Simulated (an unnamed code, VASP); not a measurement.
Two plane-wave programs on Be

```
CELL_PARAMETERS angstrom
-1.24440 1.24440 6.31015
1.24440 -1.24440 6.31015
1.24440 1.24440 -6.31015
ATOMIC_POSITIONS crystal
Be 0.90000 0.90000 0.00000
Be 0.10000 0.10000 0.00000
Be 0.50000 0.50000 0.00000
Be 0.29999 0.29999 0.00000
Be 0.70001 0.70001 0.00000
```

Alike in both runs: functional PBE; k mesh 8 × 8 × 8; occupations gaussian, width 0.1 eV; no spin polarisation.

The unnamed code relaxed the structure, and its values are those at the end. VASP's run is a single point on that final structure, the one shown.

```csv
,VASP,unnamed code
version,VASP 6.6.1,unnamed code
potentials or method,"VASP PAW PBE potentials, release 64 (Be)","scalar-relativistic, plane waves, PAW"
plane-wave cutoff (eV),520,420
valence electrons in the cell,10,10
```

|  | VASP | unnamed code | unnamed code less VASP |
| --- | --- | --- | --- |
| gap on the k mesh at the Fermi level (eV) | none | none | - |
| pressure (GPa) | 0.1 | -0.1 | -0.16 |

A gap of «none» marks a metal or a gap that the smearing closes.

The k mesh is coarse, so the values compare programs but aren't converged.

Cost of the runs:

- unnamed code: 27 s of wall time on 1 thread of an Intel Xeon at 2.5 GHz (Skylake/Cascade Lake), started by `dft run input.yaml --threads 1 --pin off --max-ram 2560MiB --backend cpu --events-out ev --progress --plain --runs-dir out`.

Each run was timed once on a host shared with other jobs, which can slow it. The unnamed code's time covers its whole relaxation, of 7 steps. The unnamed code was a development build. These times show the scale of the cost.
